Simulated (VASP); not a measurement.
Here is a VASP 6.6.1 calculation.

INCAR

```
SYSTEM = TmHOs
ALGO     = Normal         ! electronic algorithm
EDIFF    = 1E-7           ! SCF threshold, eV
EDIFFG   = -0.08          ! ionic threshold
ENCUT    = 600            ! plane-wave cutoff, eV
GGA      = PE             ! functional
GGA_COMPAT= .FALSE.      
IBRION   = 2              ! ionic algorithm
ISIF     = 3              ! what is computed and relaxed
ISMEAR   = 0              ! smearing method
LASPH    = .TRUE.         ! aspherical terms in the spheres
LCHARG   = .FALSE.        ! write CHGCAR
LMAXMIX  = 6              ! l up to which the mixer works
LREAL    = .FALSE.        ! projectors in reciprocal space
LWAVE    = .FALSE.        ! write WAVECAR
NELM     = 200            ! most SCF steps
NELMIN   = 4            
NSW      = 36             ! ionic steps
PREC     = Accurate       ! precision mode
SIGMA    = 0.2            ! smearing width, eV
```

The input KPOINTS:

```
k-points
0
G
  5 5 2
  0 0 0
```

Contents of POSCAR:

```
TmHOs
1.0
    3.5537284800      0.0000000000      0.0000000000
   -1.7768642400      3.0776191400      0.0000000000
    0.0000000000      0.0000000000      8.8104701700
Tm H Os
2 2 2
Direct
    0.0000000000      0.0000000000      0.0000000000
    0.0000000000      0.0000000000      0.5000000000
    0.3333333300      0.6666666700      0.7500000000
    0.6666666700      0.3333333300      0.2500000000
    0.3333333300      0.6666666700      0.2500000000
    0.6666666700      0.3333333300      0.7500000000
```

Potentials or basis: VASP PAW PBE potentials, release 64 (Tm_3, H, Os), 4f in core.

Command:

```sh
$ cat potpaw_PBE.64/Tm_3/POTCAR potpaw_PBE.64/H/POTCAR potpaw_PBE.64/Os/POTCAR > POTCAR
$ mpirun -np 1 vasp_std > vasp.out
```

Q: Estimate the relaxed volume.

A: 14.21 Å³/atom.

Q: Estimate the space group after relaxing (to 0.1 Å).

A: P6_3/mmc (No. 194).

Q: Estimate the relaxed cell.

A: a = 3.359 Å, b = 3.359 Å, c = 8.730 Å, α = 90.00°, β = 90.00°, γ = 120.00°.

Final structure:
```
Tm H Os
1.0
     3.35857    0.00000    0.00000
    -1.67928    2.90860    0.00000
     0.00000    0.00000    8.72980
Tm H Os
2 2 2
Cartesian
  0.0000 0.0000 0.0000
  0.0000 0.0000 4.3649
  0.0000 1.9391 6.5474
  1.6793 0.9695 2.1825
  0.0000 1.9391 2.1825
  1.6793 0.9695 6.5474
```

Caveat: the k points lie up to 0.43 Å⁻¹ apart in the final cell, too coarse for converged energies and pressures of a metal; spin-orbit coupling is left out, which moves the levels of the heavy elements; the 4f electrons are frozen in the core, so they carry no moment and show no levels. Spin polarisation is off, so any magnetic state and its effect on volume and gap are missing.

Run time: the PBE cell relaxation behind this (6 atoms in its input) took 89 s of wall time on one MPI rank of Intel Xeon 6975P-C (Granite Rapids). The host was shared with other jobs.
